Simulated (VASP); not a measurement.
Runs of VASP 6.6.1 on BiPt. The structure is that of space group Fm-3m (No. 225), or close to it. The cells are those of the table. 

```csv
cell,gap on the mesh (eV),pressure (GPa)
"a = 3.967 Å, angles 60.0°, 2 atoms",none,5.3
"a = 3.995 Å, angles 60.0°, 2 atoms",none,2.5
"a = 4.022 Å, angles 60.0°, 2 atoms",none,0.2
"a = 4.113 Å, angles 60.0°, 2 atoms",none,-6.0
"a = 4.067 Å, angles 60.0°, 2 atoms",none,(b)
"a = 4.037 Å, angles 60.0°, 2 atoms",none,(a)
```

Alike in all rows: task single point; level r2SCAN; potentials or basis VASP PAW PBE potentials, release 64 (Pt, Bi_d); no spin polarisation; k mesh 10 × 10 × 10; cutoff (eV) 550; smearing gaussian 0.05 eV.

Estimate the missing entries.

(a) -0.9; (b) -3.1.

Caveats: the PAW data sets were made with another functional, which shifts forces and pressure a little; spin-orbit coupling is left out, which moves the levels of the heavy elements; the cell stands under tension (at least some runs); the cell stands under pressure (at least some runs).

A k mesh can miss the band edges, and the runs leave out spin-orbit coupling on Bi, Pt.

A gap of «none» marks levels without a gap at the run's occupations.

Run times: 6 timed runs behind this (r2SCAN single point; inputs of 2 atoms) took 70 s to 2.3 min of wall time each (median 1.7 min), on one MPI rank of Intel Xeon 8481C or Intel Xeon Platinum 8259CL (Skylake/Cascade Lake). Launch command: `mpirun -np 1 vasp_std > vasp.out`. The hosts were shared with other jobs.
